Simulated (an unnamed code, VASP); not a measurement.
## IrRh4 in VASP and in the unnamed code

Contents of INCAR:

```
ALGO = Fast ; EDIFF = 1E-7
ENCUT = 520 ; GGA = PE
ISIF = 2 ; ISMEAR = 0
LASPH = T ; LCHARG = F
LREAL = F ; LWAVE = F
NBANDS = 42 ; NELM = 60
PREC = Accurate ; SIGMA = 0.1
```

The input KPOINTS:

```
k-points
0
Gamma
  6 6 6
```

File POSCAR:

```
IrRh4
1.0
   -3.0024367300      3.0024367300      1.8989077200
    3.0024367300     -3.0024367300      1.8989077200
    3.0024367300      3.0024367300     -1.8989077200
Ir Rh
1 4
Direct
    0.0000000000      0.0000000000      0.0000000000
    0.8000000000      0.6000000000      0.4000000000
    0.2000000000      0.4000000000      0.6000000000
    0.4000000000      0.8000000000      0.2000000000
    0.6000000000      0.2000000000      0.8000000000
```

Input for the unnamed code:

```yaml
crystal:
  lattice:
    - [-3.00243673, 3.00243673, 1.89890772]
    - [3.00243673, -3.00243673, 1.89890772]
    - [3.00243673, 3.00243673, -1.89890772]
  atoms:
    - { symbol: Ir, position: [0.0, 0.0, 0.0] }
    - { symbol: Rh, position: [0.8, 0.6, 0.4] }
    - { symbol: Rh, position: [0.2, 0.4, 0.6] }
    - { symbol: Rh, position: [0.4, 0.8, 0.2] }
    - { symbol: Rh, position: [0.6, 0.2, 0.8] }
basis:
  ecutwfc: 420
kpoints:
  mp_grid: { grid: [6, 6, 6] }
hamiltonian:
  xc: pbe
scf:
  occupations: { method: gaussian, width: 0.1 }
  lower_state_search: "off"
output:
  forces: true
  stress: true
  eigenvalues: true
```

Alike in both runs: task single point; functional PBE; k mesh 6 × 6 × 6; occupations gaussian, width 0.1 eV; no spin polarisation.

```csv
,VASP,unnamed code
version,VASP 6.6.1,unnamed code
potentials or method,"VASP PAW PBE potentials, release 64 (Ir, Rh_pv)","scalar-relativistic, plane waves, PAW"
plane-wave cutoff (eV),520,420
valence electrons in the cell,69,85
```

```csv
,VASP,unnamed code,unnamed code less VASP
gap on the k mesh at the Fermi level (eV),none,none,-
pressure (GPa),9.2,9.1,-0.13
"traceless stress, the component that is largest in VASP (GPa)",-0.11,-0.11,-0.004
rms of the force components (eV/Å),0.064,0.069,+0.0053
```

Atom by atom the forces differ by 0.006 eV/Å (rms over components). A gap of «none» marks a metal or a gap that the smearing closes. The functional is the same, so the differences come from potentials, cutoffs and numerics. VASP's potentials hold 69 valence electrons a cell and the unnamed code's 85, so a difference there can come from the potentials and not from the codes.

Neither program's run includes spin-orbit coupling.

Time and hardware:

|  | VASP | unnamed code |
| --- | --- | --- |
| wall time | not given | 7.8 s |
| run on | 1 core | 1 thread |
| processor | Intel Xeon 8259CL | Intel Xeon Platinum 8259CL (Skylake/Cascade Lake) |
| launch command | `mpirun -np 1 vasp_std > vasp.out` | `dft run input.yaml --threads 1 --pin off --max-ram 2560MiB --backend cpu --events-out ev --progress --plain --runs-dir out` |

Each time is that of a single run on a shared host, so it is rough. A time includes anything else that the run computed. The unnamed code was a development build.
